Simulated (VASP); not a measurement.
Set up this calculation in VASP 6.6.1, as the native input.

| Property | Result |
| --- | --- |
| Task | single point |
| Functional | PBEsol |
| Potentials or basis | VASP PAW PBE potentials, release 64 (Au) |
| Cutoff | 500 eV |
| k mesh | 12 × 12 × 8 |
| Occupations | gaussian, width 0.15 eV |
| Spin | no spin polarisation |
| Dipole correction | no |
| Further INCAR settings | ALGO = Normal; EDIFF = 1e-06; NBANDS = 18 |

The structure of Au lies in POSCAR:

```
Au
1.0
   -1.8637670976      1.7271693706      1.8606959823
    1.7814044458     -1.4533773584      1.5045413183
    3.3085835349      2.8439587205      0.1914293605
Au
2
Direct
    0.0214636996     -0.0150895392      0.0180642953
    0.4785363004      0.5150895392      0.4819357047
```

This cell differs from its parent crystal: atoms moved at random and the cell strained at random.

The input as run:

INCAR

```
SYSTEM = Au
ALGO = Normal
EDIFF = 1E-6
ENCUT = 500
GGA = PS
GGA_COMPAT = .False.
ISIF = 2
ISMEAR = 0
LASPH = .True.
LCHARG = .True.
LELF = .True.
LREAL = .False.
LVHAR = .True.
LWAVE = .False.
NBANDS = 18
NELM = 120
PREC = Accurate
SIGMA = 0.15
```

KPOINTS

```
k-points
0
Gamma
  12 12 8
  0 0 0
```

Potentials or basis: VASP PAW PBE potentials, release 64 (Au).

Run with:

```sh
$ cat potpaw_PBE.64/Au/POTCAR > POTCAR
$ mpirun -np 1 vasp_std > vasp.out
```

Results of the run:

- Pressure: 4.0 GPa
- Largest force: 1.495 eV/Å
- Band gap on the k mesh: zero (bands 11 and 12 overlap by 5.44 eV)

Caveat: the cell differs from its parent crystal (atoms moved at random and the cell strained at random); the cell stands under pressure; the PAW data sets were made with another functional, which shifts forces and pressure a little; spin-orbit coupling is left out, which moves the levels of the heavy elements.

Run time: 110 s on 1 thread of Intel(R) Xeon(R) Processor (Emerald Rapids) (shared host), peak memory 0.37 GiB.
